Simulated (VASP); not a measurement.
# VN (Fm-3m) in VASP: a series of runs, part 2 of 2

VASP 6.6.1. The steps go on from the part before.

## 3. Single point, PBE

This run uses another cell than the first one, of 10.00 Å³/atom, 1.140 times its volume.

INCAR reads:

```
SYSTEM = VN
ALGO = Normal
EDIFF = 1E-6
ENCUT = 600
GGA = PE
GGA_COMPAT = .FALSE.
ISIF = 2
ISMEAR = 1
LASPH = .TRUE.
LCHARG = .TRUE.
LELF = .TRUE.
LREAL = .FALSE.
LVHAR = .TRUE.
LWAVE = .FALSE.
NBANDS = 16
NELM = 120
PREC = Accurate
SIGMA = 0.27211386245988
```

KPOINTS reads:

```
k-points
0
G
  6 6 6
  0 0 0
```

POSCAR reads:

```
VN
1.0
    0.0000000000      2.1545415365      2.1545415365
    2.1545415365      0.0000000000      2.1545415365
    2.1545415365      2.1545415365      0.0000000000
V N
1 1
Direct
    0.0000000000      0.0000000000      0.0000000000
    0.5000000000      0.5000000000      0.5000000000
```

Potentials or basis: VASP PAW PBE potentials, release 64 (V_sv, N).

The run is started by

```
> cat potpaw_PBE.64/V_sv/POTCAR potpaw_PBE.64/N/POTCAR > POTCAR
> mpirun -np 1 vasp_std > vasp.out
```

OUTCAR:

```text
SYSTEM = VN
   EDIFF = 1E-6
   ENCUT = 600
   GGA = PE
   ISIF = 2
   ISMEAR = 1
   LASPH = .TRUE.
   LREAL = .FALSE.
   NELM = 120
   PREC = Accurate

 ion  position               nearest neighbor table
   1  0.000  0.000  0.000-   2 2.15   2 2.15   2 2.15   2 2.15   2 2.15   2 2.15
   2  0.500  0.500  0.500-   1 2.15   1 2.15   1 2.15   1 2.15   1 2.15   1 2.15

  LATTYP: Found a face centered cubic cell.
 ALAT       =     4.3090830730

  Lattice vectors:

 A1 = (   0.0000000000,   2.1545415365,   2.1545415365)
 A2 = (   2.1545415365,   0.0000000000,   2.1545415365)
 A3 = (   2.1545415365,   2.1545415365,   0.0000000000)

Analysis of symmetry for initial positions (statically):
=====================================================================
 Subroutine PRICEL returns:
 Original cell was already a primitive cell.

 Routine SETGRP: Setting up the symmetry group for a
 face centered cubic supercell.

 Subroutine GETGRP returns: Found 48 space group operations
 (whereof 48 operations were pure point group operations)
 out of a pool of 48 trial point group operations.

The static configuration has the point symmetry O_h .

[... 149 lines left out ...]
  energy without entropy =      -18.98632109  energy(sigma->0) =      -18.99245191

 E-fermi :  10.0643     XC(G=0): -12.8405

 val. band max:       10.0454901827   @ k =   0.3333   0.0000   0.0000
 cond. band min:      10.0734508450   @ k =  -0.3333   0.3333   0.1667
 fundamental gap:      0.0279606623
 Fermi energy:        10.0643130961

 k-point     1 :       0.0000    0.0000    0.0000
  band No.  band energies     occupation
      1     -55.3842      2.00000
      2     -29.0735      2.00000
      3     -29.0735      2.00000
      4     -29.0735      2.00000
      5      -6.9133      2.00000
      6       8.0745      2.00000
[... 281 lines left out ...]
      3     -29.2120      2.00000
      4     -29.1777      2.00000
      5      -5.0496      2.00000
      6       4.1669      2.00000
[... 8 lines left out ...]
     15      21.0903      0.00000
     16      21.6965      0.00000

------------------------ aborting loop because EDIFF is reached ----------------------------------------

  FORCE on cell =-STRESS in cart. coord.  units (eV):
  Direction    XX          YY          ZZ          XY          YZ          ZX
  --------------------------------------------------------------------------------------
  -------------------------------------------------------------------------------------
  Total       -3.8925624     -3.8925624     -3.8925624      0.0000000      0.0000000     -0.0000000
  in kB     -311.7823687   -311.7823687   -311.7823687      0.0000000      0.0000000     -0.0000000
  external PRESSURE =    -311.7823687 kB  Pullay stress =       0.0000000 kB

 VOLUME and BASIS-vectors are now :
 -----------------------------------------------------------------------------
  energy-cutoff  :      600.00
  volume of cell :       20.00
      direct lattice vectors                 reciprocal lattice vectors
     0.000000000  2.154541537  2.154541537    -0.232067933  0.232067933  0.232067933
     2.154541537  0.000000000  2.154541537     0.232067933 -0.232067933  0.232067933
     2.154541537  2.154541537  0.000000000     0.232067933  0.232067933 -0.232067933

 POSITION                                       TOTAL-FORCE (eV/Angst)
 -----------------------------------------------------------------------------------
      0.00000      0.00000      0.00000        -0.000000      0.000000     -0.000000
      2.15454      2.15454      2.15454         0.000000     -0.000000      0.000000
 -----------------------------------------------------------------------------------
    total drift:                                0.000000     -0.000000     -0.000000

  FREE ENERGIE OF THE ION-ELECTRON SYSTEM (eV)
  ---------------------------------------------------
  free  energy   TOTEN  =       -18.9955173216 eV

  energy  without entropy=      -18.9863210900  energy(sigma->0) =      -18.99245191
```

stdout:

```text
POSCAR found type information on POSCAR V N
 POSCAR found :  2 types and       2 ions
 scaLAPACK will be used
 LDA part: xc-table for (Slater+PW92), standard interpolation
 POSCAR, INCAR and KPOINTS ok, starting setup
 FFT: planning ... GRIDC
 FFT: planning ... GRID_SOFT
 FFT: planning ... GRID
 WAVECAR not read
 entering main loop
```

It took 12 s on 1 thread of Intel Xeon 8259CL, shared host; peak memory 0.14 GiB.

What came out:

```
Free energy            : -18.9955 eV
Pressure               : -31.2 GPa
Band gap on the k mesh : zero (band 9 reaches 10.50 eV, above the bottom of band 10 at 8.79 eV)
```

Caveat: the k points lie up to 0.42 Å⁻¹ apart; the run has no spin polarisation.

## 4. Single point, LDA, collinear spin, ferromagnetic start

INCAR reads:

```
SYSTEM = VN
PREC     = Accurate       ! precision mode
ENCUT    = 600            ! plane-wave cutoff, eV
EDIFF    = 1E-6           ! SCF threshold, eV
ISMEAR   = 0              ! smearing method
SIGMA    = 0.1            ! smearing width, eV
LREAL    = .False.        ! projectors in reciprocal space
LASPH    = .True.         ! aspherical terms in the spheres
NELM     = 200            ! most SCF steps
ALGO     = Normal         ! electronic algorithm
ISIF     = 2              ! what is computed and relaxed
LWAVE    = .False.        ! write WAVECAR
LCHARG   = .False.        ! write CHGCAR
ISPIN    = 2              ! spin polarisation
MAGMOM   = 0.3 0          ! initial moments
LORBIT   = 11             ! projections on sites
LMAXMIX  = 4              ! l up to which the mixer works
GGA      = CA             ! functional
NBANDS   = 20             ! bands
GGA_COMPAT= .False.
```

KPOINTS reads:

```
regular mesh
0
Gamma
  4 4 4
  0 0 0
```

POSCAR reads:

```
VN
1.0
    0.0000000000      2.0624650000      2.0624650000
    2.0624650000      0.0000000000      2.0624650000
    2.0624650000      2.0624650000      0.0000000000
V N
1 1
Direct
    0.0000000000      0.0000000000      0.0000000000
    0.5000000000      0.5000000000      0.5000000000
```

Potentials or basis: VASP PAW LDA potentials, release 64 (V_sv, N).

The run is started by

```
> cat potpaw_LDA.64/V_sv/POTCAR potpaw_LDA.64/N/POTCAR > POTCAR
> mpirun -np 1 vasp_std > vasp.out
```

Wall time 14 s (1 thread of Intel Xeon 8259CL, shared host); peak memory 0.14 GiB.

Results (log left out):

```yaml
Free_energy: -21.5007 eV
Pressure: -18.4 GPa
Net_moment: 0.30 μB per cell
Site_moments: V +0.29; N -0.01 μB
Valence_electrons_inside_the_program's_atomic_spheres: V 11.70; N 3.70
```

Levels at points of the mesh, in eV from the Fermi level:
Spin up:
```
           k point  band 6  band 7  band 8  band 9  band 10  band 11  band 12  band 13
(0.00, 0.00, 0.00)   -2.18   -2.18   -2.18   -1.55    -1.55    -1.55    -0.51    -0.51
(0.50, 0.00, 0.00)   -8.85   -6.06   -6.06    0.58     0.58     1.46     4.99     4.99
(0.50, 0.50, 0.00)   -6.59   -3.84   -3.60   -3.60     0.47     1.21     1.21     2.72
```
Spin down:
```tsv
k point	band 6	band 7	band 8	band 9	band 10	band 11	band 12	band 13
(0.00, 0.00, 0.00)	-2.18	-2.18	-2.18	-1.32	-1.32	-1.32	-0.30	-0.30
(0.50, 0.00, 0.00)	-8.79	-5.99	-5.99	0.84	0.84	1.67	5.14	5.14
(0.50, 0.50, 0.00)	-6.55	-3.65	-3.58	-3.58	0.69	1.48	1.48	2.93
```

Caveat: the k points lie up to 0.66 Å⁻¹ apart.

## 5. Single point, PBE, collinear spin, ferromagnetic start

This run uses another cell than the first one, of 8.02 Å³/atom, 0.914 times its volume.

INCAR reads:

```
ALGO = Normal ; EDIFF = 1E-6
ENCUT = 600 ; GGA = PE
GGA_COMPAT = F ; ISIF = 2
ISMEAR = 1 ; ISPIN = 2
ISYM = 0 ; LASPH = T
LCHARG = T ; LELF = T
LMAXMIX = 4 ; LORBIT = 11
LREAL = F ; LVHAR = T
LWAVE = F ; MAGMOM = 0.3 0
NBANDS = 20 ; NELM = 200
PREC = Accurate ; SIGMA = 0.63
```

KPOINTS reads:

```
k-points
0
Gamma
  5 1 3
```

POSCAR reads:

```
VN
1.0
    0.0000000000      2.0015601809      2.0015601809
    2.0015601809      0.0000000000      2.0015601809
    2.0015601809      2.0015601809      0.0000000000
V N
1 1
Direct
    0.0000000000      0.0000000000      0.0000000000
    0.5000000000      0.5000000000      0.5000000000
```

Potentials or basis: VASP PAW PBE potentials, release 64 (V_sv, N).

The run is started by

```
> cat potpaw_PBE.64/V_sv/POTCAR potpaw_PBE.64/N/POTCAR > POTCAR
> mpirun -np 1 vasp_std > vasp.out
```

It took 20 s on 1 thread of Intel Xeon 8259CL, shared host; peak memory 0.15 GiB.

Results (log left out):

- Free energy: -18.1094 eV
- Pressure: 36.1 GPa
- Band gap on the k mesh: zero (filled and empty bands overlap)
- Net moment: 0.00 μB per cell
- Valence electrons inside the program's atomic spheres: V 11.89; N 3.83

Stress tensor (GPa, compression positive):
```
45.09  5.16 49.81
 5.16 18.04 -5.16
49.81 -5.16 45.09
```

Levels at points of the mesh, in eV from the Fermi level:
Spin up:
| k point | band 6 | band 7 | band 8 | band 9 | band 10 | band 11 | band 12 | band 13 |
| --- | --- | --- | --- | --- | --- | --- | --- | --- |
| (0.00, 0.00, 0.00) | -2.09 | -1.95 | -1.81 | -1.47 | -1.44 | -1.18 | -0.30 | 0.04 |
Spin down:
| k point | band 6 | band 7 | band 8 | band 9 | band 10 | band 11 | band 12 | band 13 |
| --- | --- | --- | --- | --- | --- | --- | --- | --- |
| (0.00, 0.00, 0.00) | -2.10 | -1.95 | -1.81 | -1.47 | -1.44 | -1.18 | -0.30 | 0.04 |

Caveat: the k points lie up to 2.72 Å⁻¹ apart. With open d or f shells a metallic result of PBE can be an artefact of self-interaction; +U or a hybrid may open a gap.

## 6. The runs side by side

| level | potentials or basis | spin | cell | k mesh | smearing | gap on the mesh (eV) | pressure (GPa) | moment (μB) |
| --- | --- | --- | --- | --- | --- | --- | --- | --- |
| PBE | VASP PAW PBE potentials, release 64 (V_sv, N) | collinear, ferromagnetic start | a = 2.917 Å, angles 60.0°, 2 atoms | 1 × 2 × 4 | tetrahedron | none | 19.0 | 0.03 |
| PBE | VASP PAW PBE potentials, release 64 (V_sv, N) | off | a = 3.047 Å, angles 60.0°, 2 atoms | 6 × 6 × 6 | methfessel-paxton 0.272114 eV | none | -31.2 | - |
| LDA | VASP PAW LDA potentials, release 64 (V_sv, N) | collinear, ferromagnetic start | a = 2.917 Å, angles 60.0°, 2 atoms | 4 × 4 × 4 | gaussian 0.1 eV | none | -18.4 | 0.30 |
| PBE | VASP PAW PBE potentials, release 64 (V_sv, N) | collinear, ferromagnetic start | a = 2.831 Å, angles 60.0°, 2 atoms | 5 × 1 × 3 | methfessel-paxton 0.63 eV | none | 36.1 | 0.00 |

Alike in all rows: task single point; cutoff (eV) 600.

Caveats: all runs use coarse meshes.

Absolute energies hang on the potentials; compare differences alone.
